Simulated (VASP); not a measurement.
# B15As16 (a cell with a defect) (vacancy hop of B) in VASP: further runs

B15As16 (a cell with a defect) (vacancy hop of B) is run at these levels: PBE; tasks: single point.

Everything below comes from runs of VASP 6.6.1. Logs are shortened: lines on timing, memory, paths and dates and some standing lists are left out, and cuts for length are marked.

### 1 The cell of the first run

The cell holds a defect, 31 atoms: a = 8.330 Å, b = 8.330 Å, c = 8.330 Å, α = 109.47°, β = 109.47°, γ = 109.47°.

### 2 Single point, PBE, collinear spin

INCAR

```
PREC = Accurate ; ENCUT = 420
EDIFF = 1E-6 ; ISMEAR = -1
SIGMA = 0.01 ; LREAL = Auto
LASPH = T ; NELM = 200
ALGO = Normal ; ISIF = 2
LWAVE = F ; LCHARG = F
ISPIN = 2 ; MAGMOM = 0.01 0.04 0.01 0.03 0.01 0.01 0.04 0.04 0.01 0.01 0.01 0.01 0.03 0.03 0.01 0 0.01 0.01 0 0.01 0.02 0.01 0.01 0 0 0.02 0.02 0.01 0 0.11 0
LORBIT = 11 ; NUPDOWN = 1.0
GGA = PE ; NELECT = 127.0
NBANDS = 88 ; GGA_COMPAT = F
```

KPOINTS

```
regular mesh
0
Gamma
  1 1 1
```

POSCAR

```
B15As16
1.0
   -4.8093418000      4.8093418000     -4.8093418000
    4.8093418000      4.8093418000      4.8093418000
    4.8093418000     -4.8093418000     -4.8093418000
B As
15 16
Direct
    0.0006340328      0.0013768947      0.7551200988
   -0.0013931453      0.2498971133      0.4967891075
   -0.0044389096      0.4947321393      0.2466422079
   -0.0036804863      0.7504077084     -0.0038560768
    0.2421763965     -0.0119913883      0.4942010087
    0.2505158343      0.2511854214      0.2584271890
    0.2486740705      0.4965368001     -0.0000694539
    0.2520907905      0.7531614282      0.7533902326
    0.4988039979      0.0030092667      0.2483301985
    0.4989592971      0.2569280244     -0.0016112765
    0.4977694664      0.7553670332      0.4937542829
    0.7420218459     -0.0085404976     -0.0069879352
    0.7503226059      0.2533311344      0.7544813445
    0.7457769954      0.4952707940      0.4989033268
    0.7541180360      0.7560185829      0.2619057629
    0.0019424867      0.0052527369      0.0046839386
    0.0005655788      0.2486872541      0.7470316644
    0.0035222853      0.5029760194      0.5019818718
   -0.0045748948      0.7426276821      0.2444960313
    0.2503019717      0.0014994404      0.7511430721
    0.2616108307      0.2510450795      0.5155004347
    0.2489502788      0.4984297444      0.2501849795
    0.2513511457      0.7478170163      0.0010131403
    0.5008706294      0.0051830247      0.4982688839
    0.4964758993      0.2488806365      0.2442940668
    0.5105723919      0.5145622760     -0.0012607556
    0.4962299218      0.7343233096      0.7355549120
    0.7485833909     -0.0005823420      0.2482858733
    0.7472805972      0.2452773842      0.0008194471
    0.7452738176      0.4994645194      0.7495569731
    0.7526811889      0.7516629615      0.5072030167
```

Potentials or basis: VASP PAW PBE potentials, release 64 (B, As).

Launch:

```sh
cat potpaw_PBE.64/B/POTCAR potpaw_PBE.64/As/POTCAR > POTCAR
mpirun -np 1 vasp_gam > vasp.out
```

OUTCAR:

```text
PREC = Accurate
   ENCUT = 420
   EDIFF = 1E-6
   ISMEAR = -1
   LREAL = Auto
   LASPH = T
   NELM = 200
   ISIF = 2
   ISPIN = 2
   LORBIT = 11
   NUPDOWN = 1.0
   GGA = PE
   NELECT = 127.0

 ion  position               nearest neighbor table
   1  0.001  0.001  0.755-  16 2.06  31 2.07  17 2.08  20 2.09
   2  0.999  0.250  0.497-  28 2.08  18 2.08  17 2.08  21 2.14
   3  0.996  0.495  0.247-  29 2.06  19 2.07  18 2.08  22 2.09
   4  0.996  0.750  0.996-  30 2.08  16 2.08  19 2.09  23 2.12
   5  0.242  0.988  0.494-  19 2.06  20 2.08  21 2.08  24 2.10
   6  0.251  0.251  0.258-  16 2.08  22 2.09  25 2.10  21 2.11
[... 12 lines left out ...]
  19  0.995  0.743  0.244-   5 2.06   3 2.07   4 2.09  15 2.10
  20  0.250  0.001  0.751-   8 2.08   5 2.08  10 2.09   1 2.09
  21  0.262  0.251  0.516-   5 2.08   6 2.11   2 2.14
  22  0.249  0.498  0.250-   7 2.08  11 2.08   6 2.09   3 2.09
  23  0.251  0.748  0.001-   8 2.08   7 2.08   9 2.08   4 2.12
  24  0.501  0.005  0.498-  11 2.06   9 2.07  13 2.09   5 2.10
  25  0.496  0.249  0.244-   9 2.07  10 2.08  14 2.08   6 2.10
  26  0.511  0.515  0.999-  15 2.08  10 2.11   7 2.14
  27  0.496  0.734  0.736-  11 2.08  12 2.11   8 2.14
  28  0.749  0.999  0.248-   2 2.08  15 2.08  12 2.09   9 2.09
  29  0.747  0.245  0.001-   3 2.06  12 2.08  13 2.08  10 2.10
  30  0.745  0.499  0.750-  14 2.08  13 2.08   4 2.08
  31  0.753  0.752  0.507-  15 2.06   1 2.07  14 2.09  11 2.10

  LATTYP: Found a body centered cubic cell.
 ALAT       =     9.6186836000

  Lattice vectors:

 A1 = (  -4.8093418000,   4.8093418000,  -4.8093418000)
 A2 = (   4.8093418000,   4.8093418000,   4.8093418000)
 A3 = (   4.8093418000,  -4.8093418000,  -4.8093418000)

Analysis of symmetry for initial positions (statically):
=====================================================================
 Subroutine PRICEL returns:
 Original cell was already a primitive cell.

 Routine SETGRP: Setting up the symmetry group for a
 body centered cubic supercell.

 Subroutine GETGRP returns: Found  1 space group operations
 (whereof  1 operations were pure point group operations)
 out of a pool of 48 trial point group operations.

The static configuration has the point symmetry C_1 .

Analysis of symmetry for dynamics (positions and initial velocities):
=====================================================================
 Subroutine PRICEL returns:
 Original cell was already a primitive cell.

 Routine SETGRP: Setting up the symmetry group for a
 body centered cubic supercell.

 Subroutine GETGRP returns: Found  1 space group operations
 (whereof  1 operations were pure point group operations)
 out of a pool of 48 trial point group operations.

The dynamic configuration has the point symmetry C_1 .

Analysis of structural, dynamic, and magnetic symmetry:
=====================================================================
 Subroutine PRICEL returns:
 Original cell was already a primitive cell.

 Routine SETGRP: Setting up the symmetry group for a
 body centered cubic supercell.

 Subroutine GETGRP returns: Found  1 space group operations
 (whereof  1 operations were pure point group operations)
 out of a pool of 48 trial point group operations.

The overall configuration has the point symmetry C_1 .

 Subroutine INISYM returns: Found  1 space group operations
 (whereof  1 operations are pure point group operations),
 and found     1 'primitive' translations

----------------------------------------------------------------------------------------

                                     Primitive cell

  volume of cell :     444.9559

  direct lattice vectors                    reciprocal lattice vectors
    -4.809341800  4.809341800 -4.809341800     0.000000000  0.103964330 -0.103964330
     4.809341800  4.809341800  4.809341800     0.103964330  0.103964330  0.000000000
     4.809341800 -4.809341800 -4.809341800     0.103964330  0.000000000 -0.103964330

  length of vectors
     8.330024349  8.330024349  8.330024349     0.147027766  0.147027766  0.147027766

  position of ions in fractional coordinates (direct lattice)
     0.000634033  0.001376895  0.755120099
[... 96 lines left out ...]
   total plane-waves  NPLWV = 175616
   dimension x,y,z NGX =    56 NGY =   56 NGZ =   56
   dimension x,y,z NGXF=   112 NGYF=  112 NGZF=  112
   ions per type =              15  16
   NGX,Y,Z   is equivalent  to a cutoff of  11.18, 11.18, 11.18 a.u.
   NGXF,Y,Z  is equivalent  to a cutoff of  22.35, 22.35, 22.35 a.u.
 SYSTEM =  unknown system
   PREC   = accura    normal or accurate (medium, high low for compatibility)
   ISTART =      0    job   : 0-new  1-cont  2-samecut
   ICHARG =      2    charge: 1-file 2-atom 10-const
   ISPIN  =      2    spin polarized calculation?
   LNONCOLLINEAR =      F non collinear calculations
   LSORBIT =      F    spin-orbit coupling
   LASPH  =      T    aspherical Exc in radial PAW
   ENCUT  =  420.0 eV  30.87 Ry    5.56 a.u.  13.92 13.92 13.92*2*pi/ulx,y,z
   NELM   =    200;   NELMIN=  2; NELMDL= -5     # of ELM steps
   EDIFF  = 0.1E-05   stopping-criterion for ELM
   LREAL  =      T    real-space projection
   EDIFFG = 0.1E-04   stopping-criterion for IOM
   NSW    =      0    number of steps for IOM
   IBRION =     -1    ionic relax: 0-MD 1-quasi-New 2-CG
   NFREE  =      0    steps in history (QN), initial steepest desc. (CG)
   ISIF   =      2    stress and relaxation
   ISYM   =      2    0-nonsym 1-usesym 2-fastsym
   POTIM  = 0.5000    time-step for ionic-motion
   TEBEG  =    0.0;   TEEND  =   0.0 temperature during run
   PSTRESS=    0.0 pullay stress
   NELECT =     127.0000    total number of electrons
   NUPDOWN=       1.0000    fix difference up-down
   EMIN   =  10.00;   EMAX   =-10.00  energy-range for DOS
   EFERMI =   0.00;   METHOD = LEGACY
   ISMEAR =    -1;   SIGMA  =   0.01  broadening in eV -4-tet -1-fermi 0-gaus
   EFERMI_NEDOS =   21; number of points for ismear=-14 and -15
   IALGO  =     38    algorithm
   IMIX   =      4    mixing-type and parameters
     AMIX     =   0.40;   BMIX     =  1.00
     AMIX_MAG =   1.60;   BMIX_MAG =  1.00
  volume/ion in A,a.u.               =      14.35        96.86
  Fermi-wavevector in a.u.,A,eV,Ry     =   1.077880  2.036898 15.807594  1.161825
  Thomas-Fermi vector in A             =   2.213804
   LORBIT       =     11    0 simple, 1 ext, 2 COOP (PROOUT), +10 PAW based schemes
   GGA     = PE    functional components
   LHFCALC =     F    Hartree Fock is set to
   AEXX    =    0.0000 exact exchange contribution
   IVDW    =     0    specifies the selected vdW correction
   LEPSILON=     F    determine dielectric tensor
   LRPA    =     F    only Hartree local field effects (RPA)
 spin polarized calculation
  energy-cutoff  :      420.00
  volume of cell :      444.96
 maximum number of plane-waves:      4343
 NGX is ok and might be reduce to    54
   NGX = 27   NGY = 27   NGZ = 27

 number of electron     126.9999999 magnetization       1.0000529

 Free energy of the ion-electron system (eV)
  ---------------------------------------------------
  ext. energy  EPLUGINS =         0.00000000
  ---------------------------------------------------
  free energy    TOTEN  =      -156.77737759 eV

  energy without entropy =     -156.77737647  energy(sigma->0) =     -156.77737703

 E-fermi :   6.5371     XC(G=0): -10.4725

 val. band max:        6.4307722421   @ k =   0.0000   0.0000   0.0000
 cond. band min:       6.6613050130   @ k =   0.0000   0.0000   0.0000
 fundamental gap:      0.2305327709
 Fermi energy:         6.7271328119

 spin component 1

 k-point     1 :       0.0000    0.0000    0.0000
  band No.  band energies     occupation
      1      -9.4721      1.00000
      2      -7.2481      1.00000
      3      -7.2468      1.00000
      4      -7.2030      1.00000
      5      -7.1740      1.00000
      6      -7.1728      1.00000
[... 67 lines left out ...]
     74       9.0739      0.00000
     75       9.0753      0.00000
 Fermi energy:         6.5371300383

 spin component 2

 k-point     1 :       0.0000    0.0000    0.0000
  band No.  band energies     occupation
      1      -9.4434      1.00000
      2      -7.2266      1.00000
      3      -7.2252      1.00000
      4      -7.1843      1.00000
      5      -7.1457      1.00000
      6      -7.1440      1.00000
[... 67 lines left out ...]
     74       9.0993      0.00000
     75       9.1006      0.00000
 [bands above 75 left out]

------------------------ aborting loop because EDIFF is reached ----------------------------------------

  FORCE on cell =-STRESS in cart. coord.  units (eV):
  Direction    XX          YY          ZZ          XY          YZ          ZX
  --------------------------------------------------------------------------------------
  -------------------------------------------------------------------------------------
  Total       24.3427053     24.2760691     24.2386953      3.5361715      3.6258888     -3.6890393
  in kB       87.6521356     87.4121948     87.2776209     12.7328897     13.0559399    -13.2833293
  external PRESSURE =      87.4473171 kB  Pullay stress =       0.0000000 kB

 VOLUME and BASIS-vectors are now :
 -----------------------------------------------------------------------------
  energy-cutoff  :      420.00
  volume of cell :      444.96
      direct lattice vectors                 reciprocal lattice vectors
    -4.809341800  4.809341800 -4.809341800     0.000000000  0.103964330 -0.103964330
     4.809341800  4.809341800  4.809341800     0.103964330  0.103964330  0.000000000
     4.809341800 -4.809341800 -4.809341800     0.103964330  0.000000000 -0.103964330

 POSITION                                       TOTAL-FORCE (eV/Angst)
 -----------------------------------------------------------------------------------
      3.63520     -3.62196     -3.62806        -0.000079      0.019575      0.009275
     -1.21157      3.61525     -5.99003        -0.008160      0.016417     -0.003712
     -1.22247      5.98114     -3.59484         0.007972      0.013760     -0.006153
      3.60812      3.60981     -5.97347        -0.005536      0.013972     -0.003032
      5.96374      3.53960      1.21018        -0.006160     -0.003691     -0.011366
      1.24608      1.16999     -1.23964        -0.001003      0.010707      0.002514
[... 23 lines left out ...]
      2.42269      2.38150     -4.78706         0.030841     -0.019543      0.018315
      2.43442      4.79559     -2.44421        -0.003150     -0.025256     -0.000165
 -----------------------------------------------------------------------------------
    total drift:                                0.017931     -0.008455      0.007079

  FREE ENERGIE OF THE ION-ELECTRON SYSTEM (eV)
  ---------------------------------------------------
  free  energy   TOTEN  =      -156.7773775858 eV

  energy  without entropy=     -156.7773764735  energy(sigma->0) =     -156.77737703

 total charge

# of ion       s       p       d       tot
------------------------------------------
    1        0.647   1.199   0.000   1.846
    2        0.645   1.175   0.000   1.820
    3        0.647   1.199   0.000   1.845
    4        0.646   1.179   0.000   1.825
    5        0.647   1.198   0.000   1.845
    6        0.641   1.184   0.000   1.825
[... 23 lines left out ...]
   30        1.215   1.592   0.072   2.878
   31        1.172   1.677   0.091   2.940
--------------------------------------------------
tot         28.652  44.211   1.341  74.204

 magnetization (x)

# of ion       s       p       d       tot
------------------------------------------
    1        0.000   0.010   0.000   0.010
    2        0.002   0.032   0.000   0.035
    3        0.000   0.010   0.000   0.010
    4        0.001   0.024   0.000   0.025
    5        0.000   0.006   0.000   0.006
    6        0.000   0.007   0.000   0.007
[... 23 lines left out ...]
   30        0.028   0.140  -0.000   0.167
   31        0.000   0.005   0.002   0.007
--------------------------------------------------
tot          0.056   0.552   0.035   0.644
```

Wall time 2.1 min (1 thread of Intel Xeon Platinum 8488C (Sapphire Rapids), shared host); peak memory 0.51 GiB.

What came out:

```yaml
Free_energy: -156.7774 eV
Largest_force: 0.063 eV/Å
Net_moment: 1.00 μB per cell
Site_moments: B +0.01, +0.04, +0.03; As +0.01, +0.02, +0.03, +0.17 μB
Valence_electrons_inside_the_program's_atomic_spheres: B 1.85, 1.82, 1.84; As 2.94, 2.92, 2.93, 2.88
```

Forces in eV/Å, atoms in the order of the input:
```
B    0.000  0.020  0.009
B   -0.008  0.016 -0.004
B    0.008  0.014 -0.006
B   -0.006  0.014 -0.003
B   -0.006 -0.004 -0.011
B   -0.001  0.011  0.003
B   -0.009  0.007 -0.002
B   -0.009  0.006 -0.008
B   -0.010  0.010  0.008
B   -0.006  0.003  0.001
B   -0.015  0.019  0.006
B    0.000  0.006 -0.002
B   -0.008  0.013 -0.007
B   -0.006  0.006 -0.010
B    0.007  0.019 -0.005
As   0.005 -0.013  0.008
As   0.001 -0.018  0.010
As  -0.003 -0.004  0.007
As  -0.009 -0.012  0.008
As   0.016 -0.001 -0.002
As   0.042  0.009 -0.043
As   0.007 -0.019 -0.014
As   0.009 -0.003 -0.003
As   0.008  0.003  0.006
As   0.018 -0.010  0.006
As  -0.020  0.025  0.032
As  -0.033 -0.050 -0.020
As  -0.003 -0.010  0.007
As   0.004 -0.013  0.008
As   0.031 -0.020  0.018
As  -0.003 -0.025  0.000
```

Caveat: the k points lie up to 0.92 Å⁻¹ apart; the cell carries a net charge on a neutralising background, which shifts energy and pressure; the cell is charged against a uniform background, so pressure and absolute levels hang on convention; the total moment is fixed, so each spin has its own Fermi level.

(Continued in part 2 of 2.)
